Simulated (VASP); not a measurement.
# KZr2 (P6/mmm) in VASP: a series of runs

Runs on KZr2. Level: PBE. Tasks: single point, relaxation of cell and atoms.

Everything below comes from runs of VASP 6.6.1. Logs are shortened: lines on timing, memory, paths and dates and some standing lists are left out, and cuts for length are marked.

## Step 1: The cell of the first run

It takes space group P6/mmm (No. 191, hexagonal). The conventional cell has a = 5.768 Å, b = 5.768 Å, c = 2.972 Å, α = 90.00°, β = 90.00°, γ = 120.00°. K (site symmetry 6/mmm) has 2 K at 2.97 Å and 12 Zr at 3.65 Å within 3.9 Å. Zr (site symmetry -6m2) has 5 Zr at 2.97 to 3.33 Å and 6 K at 3.65 Å within 3.9 Å.

## Step 2: Single point, PBE

Input file INCAR:

```
SYSTEM = KZr2
  PREC = Accurate
  ENCUT = 520
  EDIFF = 1E-7
  ISMEAR = 0
  SIGMA = 0.1
  LREAL = .False.
  LASPH = .True.
  NELM = 80
  ALGO = Normal
  ISIF = 2
  LWAVE = .False.
  LCHARG = .True.
  GGA = PE
  LELF = .True.
  LVHAR = .True.
  NBANDS = 24
```

Input file KPOINTS:

```
Automatic mesh
0
Gamma
  3 3 6
  0 0 0
```

Input file POSCAR:

```
KZr2
1.0
    5.7677577169      0.0000000000      0.0000000000
   -2.8838788585      4.9950247057      0.0000000000
    0.0000000000      0.0000000000      2.9719469556
K Zr
1 2
Direct
    0.0000000000      0.0000000000      0.0000000000
    0.3333333333      0.6666666667      0.5000000000
    0.6666666667      0.3333333333      0.5000000000
```

Potentials or basis: VASP PAW PBE potentials, release 64 (K_sv, Zr_sv).

The run is started by

```console
> cat potpaw_PBE.64/K_sv/POTCAR potpaw_PBE.64/Zr_sv/POTCAR > POTCAR
> mpirun -np 1 vasp_std > vasp.out
```

OUTCAR:

```text
SYSTEM = KZr2
   PREC = Accurate
   ENCUT = 520
   EDIFF = 1E-7
   ISMEAR = 0
   LREAL = .False.
   LASPH = .True.
   NELM = 80
   ISIF = 2
   GGA = PE

 ion  position               nearest neighbor table
   1  0.000  0.000  0.000-   2 3.65   3 3.65   2 3.65   3 3.65   3 3.65   3 3.65   2 3.65   2 3.65
                             3 3.65   3 3.65   2 3.65   2 3.65
   2  0.333  0.667  0.500-   3 3.33   3 3.33   3 3.33   1 3.65   1 3.65   1 3.65   1 3.65   1 3.65
                             1 3.65
   3  0.667  0.333  0.500-   2 3.33   2 3.33   2 3.33   1 3.65   1 3.65   1 3.65   1 3.65   1 3.65
                             1 3.65

  LATTYP: Found a hexagonal cell.
 ALAT       =     5.7677577169
 C/A-ratio  =     0.5152690355

  Lattice vectors:

 A1 = (   5.7677577169,   0.0000000000,   0.0000000000)
 A2 = (  -2.8838788585,   4.9950247057,   0.0000000000)
 A3 = (   0.0000000000,   0.0000000000,   2.9719469556)

Analysis of symmetry for initial positions (statically):
=====================================================================
 Subroutine PRICEL returns:
 Original cell was already a primitive cell.

 Routine SETGRP: Setting up the symmetry group for a
 hexagonal supercell.

 Subroutine GETGRP returns: Found 24 space group operations
 (whereof 24 operations were pure point group operations)
 out of a pool of 24 trial point group operations.

The static configuration has the point symmetry D_6h.

Analysis of symmetry for dynamics (positions and initial velocities):
=====================================================================
 Subroutine PRICEL returns:
 Original cell was already a primitive cell.

 Routine SETGRP: Setting up the symmetry group for a
 hexagonal supercell.

 Subroutine GETGRP returns: Found 24 space group operations
 (whereof 24 operations were pure point group operations)
 out of a pool of 24 trial point group operations.

The dynamic configuration has the point symmetry D_6h.

 Subroutine INISYM returns: Found 24 space group operations
 (whereof 24 operations are pure point group operations),
 and found     1 'primitive' translations

----------------------------------------------------------------------------------------

                                     Primitive cell

  volume of cell :      85.6221

  direct lattice vectors                    reciprocal lattice vectors
     5.767757717  0.000000000  0.000000000     0.173377602  0.100099605  0.000000000
    -2.883878859  4.995024706  0.000000000     0.000000000  0.200199210  0.000000000
     0.000000000  0.000000000  2.971946956     0.000000000  0.000000000  0.336479761

  length of vectors
     5.767757717  5.767757717  2.971946956     0.200199210  0.200199210  0.336479761

  position of ions in fractional coordinates (direct lattice)
     0.000000000  0.000000000  0.000000000
     0.333333333  0.666666667  0.500000000
     0.666666667  0.333333333  0.500000000

  ion indices of the primitive-cell ions
   primitive index   ion index
                 1           1
                 2           2
                 3           3

----------------------------------------------------------------------------------------

 KPOINTS: Automatic mesh

Automatic generation of k-mesh.
 Grid dimensions read from file:
 generate k-points for:    3    3    6

 Generating k-lattice:

  Cartesian coordinates                     Fractional coordinates (reciprocal lattice)
     0.057792534  0.033366535  0.000000000     0.333333333  0.000000000  0.000000000
     0.000000000  0.066733070  0.000000000     0.000000000  0.333333333  0.000000000
     0.000000000  0.000000000  0.056079960     0.000000000  0.000000000  0.166666667

  Length of vectors
     0.066733070  0.066733070  0.056079960

  Shift w.r.t. Gamma in fractional coordinates (k-lattice)
     0.000000000  0.000000000  0.000000000

 Subroutine IBZKPT returns following result:
 ===========================================

 Found     12 irreducible k-points:

 Following reciprocal coordinates:
            Coordinates               Weight
  0.000000  0.000000  0.000000      1.000000
  0.333333  0.000000  0.000000      6.000000
  0.333333  0.333333  0.000000      2.000000
  0.000000  0.000000  0.166667      2.000000
  0.333333  0.000000  0.166667     12.000000
  0.333333  0.333333  0.166667      4.000000
  0.000000  0.000000  0.333333      2.000000
  0.333333  0.000000  0.333333     12.000000
  0.333333  0.333333  0.333333      4.000000
  0.000000  0.000000  0.500000      1.000000
  0.333333  0.000000  0.500000      6.000000
  0.333333  0.333333  0.500000      2.000000
   k-points           NKPTS =     12   k-points in BZ     NKDIM =     12   number of bands    NBANDS=     24
   number of dos      NEDOS =    301   number of ions     NIONS =      3
   total plane-waves  NPLWV =  55296
   dimension x,y,z NGX =    48 NGY =   48 NGZ =   24
   dimension x,y,z NGXF=    96 NGYF=   96 NGZF=   48
   ions per type =               1   2
   NGX,Y,Z   is equivalent  to a cutoff of  13.84, 13.84, 13.43 a.u.
   NGXF,Y,Z  is equivalent  to a cutoff of  27.67, 27.67, 26.85 a.u.
 SYSTEM =  KZr2
   PREC   = accura    normal or accurate (medium, high low for compatibility)
   ISTART =      0    job   : 0-new  1-cont  2-samecut
   ICHARG =      2    charge: 1-file 2-atom 10-const
   ISPIN  =      1    spin polarized calculation?
   LNONCOLLINEAR =      F non collinear calculations
   LSORBIT =      F    spin-orbit coupling
   LASPH  =      T    aspherical Exc in radial PAW
   ENCUT  =  520.0 eV  38.22 Ry    6.18 a.u.  10.72 10.72  5.53*2*pi/ulx,y,z
   NELM   =     80;   NELMIN=  2; NELMDL= -5     # of ELM steps
   EDIFF  = 0.1E-06   stopping-criterion for ELM
   LREAL  =      F    real-space projection
   EDIFFG = 0.1E-05   stopping-criterion for IOM
   NSW    =      0    number of steps for IOM
   IBRION =     -1    ionic relax: 0-MD 1-quasi-New 2-CG
   NFREE  =      0    steps in history (QN), initial steepest desc. (CG)
   ISIF   =      2    stress and relaxation
   ISYM   =      2    0-nonsym 1-usesym 2-fastsym
   POTIM  = 0.5000    time-step for ionic-motion
   TEBEG  =    0.0;   TEEND  =   0.0 temperature during run
   PSTRESS=    0.0 pullay stress
   NELECT =      33.0000    total number of electrons
   NUPDOWN=      -1.0000    fix difference up-down
   EMIN   =  10.00;   EMAX   =-10.00  energy-range for DOS
   EFERMI =   0.00;   METHOD = LEGACY
   ISMEAR =     0;   SIGMA  =   0.10  broadening in eV -4-tet -1-fermi 0-gaus
   EFERMI_NEDOS =   21; number of points for ismear=-14 and -15
   IALGO  =     38    algorithm
   IMIX   =      4    mixing-type and parameters
     AMIX     =   0.40;   BMIX     =  1.00
     AMIX_MAG =   1.60;   BMIX_MAG =  1.00
  volume/ion in A,a.u.               =      28.54       192.60
  Fermi-wavevector in a.u.,A,eV,Ry     =   1.191382  2.251385 19.311977  1.419390
  Thomas-Fermi vector in A             =   2.327445
   LORBIT       =      0    0 simple, 1 ext, 2 COOP (PROOUT), +10 PAW based schemes
   GGA     = PE    functional components
   LHFCALC =     F    Hartree Fock is set to
   AEXX    =    0.0000 exact exchange contribution
   IVDW    =     0    specifies the selected vdW correction
   LEPSILON=     F    determine dielectric tensor
   LRPA    =     F    only Hartree local field effects (RPA)
 non-spin polarized calculation
 Gauss-broadening in eV      SIGMA  =   0.10
  energy-cutoff  :      520.00
  volume of cell :       85.62
 maximum number of plane-waves:      2325
 NGX is ok and might be reduce to    48

 number of electron      33.0000001 magnetization

 Free energy of the ion-electron system (eV)
  ---------------------------------------------------
  ext. energy  EPLUGINS =         0.00000000
  ---------------------------------------------------
  free energy    TOTEN  =       -14.93941512 eV

  energy without entropy =      -14.92301207  energy(sigma->0) =      -14.93121360

 E-fermi :   5.1160     XC(G=0):  -9.6099

 val. band max:        5.0645516893   @ k =   0.3333   0.3333   0.0000
 cond. band min:       5.1202003112   @ k =   0.0000   0.0000   0.0000
 fundamental gap:      0.0556486220
 Fermi energy:         5.1159711719

 k-point     1 :       0.0000    0.0000    0.0000
  band No.  band energies     occupation
      1     -43.8188      2.00000
      2     -43.7752      2.00000
      3     -25.6972      2.00000
      4     -21.9593      2.00000
      5     -21.9593      2.00000
      6     -21.7237      2.00000
[... 16 lines left out ...]
     23       8.4674      0.00000
     24       9.1027      0.00000

 k-point     2 :       0.3333    0.0000    0.0000
  band No.  band energies     occupation
      1     -43.8096      2.00000
      2     -43.7845      2.00000
      3     -25.6984      2.00000
      4     -21.9748      2.00000
      5     -21.9191      2.00000
      6     -21.7628      2.00000
[... 16 lines left out ...]
     23       8.5475      0.00000
     24       9.1812      0.00000

 k-point     3 :       0.3333    0.3333    0.0000
  band No.  band energies     occupation
      1     -43.7971      2.00000
      2     -43.7971      2.00000
      3     -25.6990      2.00000
      4     -21.9854      2.00000
      5     -21.8428      2.00000
      6     -21.8428      2.00000
[... 16 lines left out ...]
     23       8.8123      0.00000
     24       8.8123      0.00000
[... 190 lines left out ...]
 k-point    11 :       0.3333    0.0000    0.5000
  band No.  band energies     occupation
      1     -43.7016      2.00000
      2     -43.6777      2.00000
      3     -25.4344      2.00000
      4     -22.2218      2.00000
      5     -22.1816      2.00000
      6     -21.8527      2.00000
[... 16 lines left out ...]
     23       8.7229      0.00000
     24       8.9922      0.00000

 k-point    12 :       0.3333    0.3333    0.5000
  band No.  band energies     occupation
      1     -43.6897      2.00000
      2     -43.6897      2.00000
      3     -25.4341      2.00000
      4     -22.2020      2.00000
      5     -22.2020      2.00000
      6     -21.8660      2.00000
[... 16 lines left out ...]
     23       8.7620      0.00000
     24       8.9759      0.00000

------------------------ aborting loop because EDIFF is reached ----------------------------------------

  FORCE on cell =-STRESS in cart. coord.  units (eV):
  Direction    XX          YY          ZZ          XY          YZ          ZX
  --------------------------------------------------------------------------------------
  -------------------------------------------------------------------------------------
  Total       -0.0989106     -0.0989106      0.2290664      0.0000000     -0.0000000      0.0000000
  in kB       -1.8508353     -1.8508353      4.2863368      0.0000000     -0.0000000      0.0000000
  external PRESSURE =       0.1948888 kB  Pullay stress =       0.0000000 kB

 VOLUME and BASIS-vectors are now :
 -----------------------------------------------------------------------------
  energy-cutoff  :      520.00
  volume of cell :       85.62
      direct lattice vectors                 reciprocal lattice vectors
     5.767757717  0.000000000  0.000000000     0.173377602  0.100099605  0.000000000
    -2.883878859  4.995024706  0.000000000     0.000000000  0.200199210  0.000000000
     0.000000000  0.000000000  2.971946956     0.000000000  0.000000000  0.336479761

 POSITION                                       TOTAL-FORCE (eV/Angst)
 -----------------------------------------------------------------------------------
      0.00000      0.00000      0.00000         0.000000     -0.000000     -0.000000
     -0.00000      3.33002      1.48597        -0.000000      0.000000      0.000000
      2.88388      1.66501      1.48597         0.000000     -0.000000     -0.000000
 -----------------------------------------------------------------------------------
    total drift:                               -0.000000      0.000000     -0.000000

  FREE ENERGIE OF THE ION-ELECTRON SYSTEM (eV)
  ---------------------------------------------------
  free  energy   TOTEN  =       -14.9394151227 eV

  energy  without entropy=      -14.9230120674  energy(sigma->0) =      -14.93121360
```

Run time: 46 s. Hardware: 1 thread of Oxide Virtual Turin-like, shared host; peak memory 0.2 GiB.

Results:

```yaml
Free_energy: -14.9394 eV
Pressure: 0.0 GPa
Band_gap_on_the_k_mesh: zero (an odd number of electrons rules out a gap without spin polarisation)
```

Stress tensor (GPa, compression positive):
```
-0.19  0.00  0.00
 0.00 -0.19  0.00
 0.00  0.00  0.43
```

Caveat: the k points lie up to 0.42 Å⁻¹ apart, too coarse for converged energies and pressures of a metal.

## Step 3: Relaxation of cell and atoms, PBE

This run uses another cell than the first one, of 28.14 Å³/atom.

Input file INCAR:

```
SYSTEM = KZr2
PREC = Accurate
ENCUT = 600
EDIFF = 1E-6
ISMEAR = 0
SIGMA = 0.1
LREAL = .FALSE.
LASPH = .TRUE.
NELM = 60
ALGO = Normal
ISIF = 3
LWAVE = .FALSE.
LCHARG = .FALSE.
GGA = PE
IBRION = 2
NSW = 90
EDIFFG = -0.04
```

Input file KPOINTS:

```
regular mesh
0
G
  3 3 6
  0 0 0
```

Input file POSCAR:

```
KZr2
1.0
    5.7933079141      0.0000000000      0.0000000000
   -2.8966539571      5.0171518256      0.0000000000
    0.0000000000      0.0000000000      2.9044728256
K Zr
1 2
Direct
    0.0000000000      0.0000000000      0.0000000000
    0.3333333333      0.6666666667      0.5000000000
    0.6666666667      0.3333333333      0.5000000000
```

Potentials or basis: VASP PAW PBE potentials, release 64 (K_sv, Zr_sv).

The run is started by

```console
> cat potpaw_PBE.64/K_sv/POTCAR potpaw_PBE.64/Zr_sv/POTCAR > POTCAR
> mpirun -np 1 vasp_std > vasp.out
```

Wall time 91 s (1 thread of Oxide Virtual Turin-like, shared host); peak memory 0.21 GiB.

It converged, with:

```
Free energy                           : -14.9394 eV
Relaxed volume                        : 28.56 Å³/atom
Relaxed cell                          : a = 5.757 Å, b = 5.757 Å, c = 2.985 Å, α = 90.00°, β = 90.00°, γ = 120.00°
Space group after relaxing (to 0.1 Å) : P6/mmm (No. 191)
Energy gained by relaxing             : 8.0 meV/atom
Ionic steps                           : 4
Pressure after relaxing               : 0.0 GPa
Band gap on the k mesh                : zero (an odd number of electrons rules out a gap without spin polarisation)
```

Step by step:
| step | energy change (eV) | largest force (eV/Å) | pressure (GPa) | volume (Å³) |
| --- | --- | --- | --- | --- |
| 1 | 0.0000 | 0.0000 | 0.95 | 84.42 |
| 2 | -0.0227 | 0.0000 | -0.40 | 86.45 |
| 3 | -0.0228 | 0.0000 | -0.35 | 86.36 |
| 4 | -0.0241 | 0.0000 | -0.04 | 85.68 |

Final structure:
```xyz
3
Lattice="5.7574 0.0000 0.0000 -2.8787 4.9860 0.0000 0.0000 0.0000 2.9845" Properties=species:S:1:pos:R:3 pbc="T T T"
K     5.7574    0.0000    2.9845
Zr    0.0000    3.3240    1.4923
Zr    2.8787    1.6620    1.4923
```

Levels at points of the mesh, in eV from the Fermi level:
| k point | band 14 | band 15 | band 16 | band 17 | band 18 | band 19 |
| --- | --- | --- | --- | --- | --- | --- |
| (0.00, 0.00, 0.00) | -1.12 | -1.06 | -0.12 | -0.12 | 0.01 | 0.01 |
| (0.00, 0.00, 0.50) | -1.35 | -0.86 | 0.50 | 0.50 | 0.66 | 0.66 |

Caveat: the k points lie up to 0.42 Å⁻¹ apart in the final cell, too coarse for converged energies and pressures of a metal.

The gap in the log of VASP goes by the Fermi energy; the results here count the filled bands.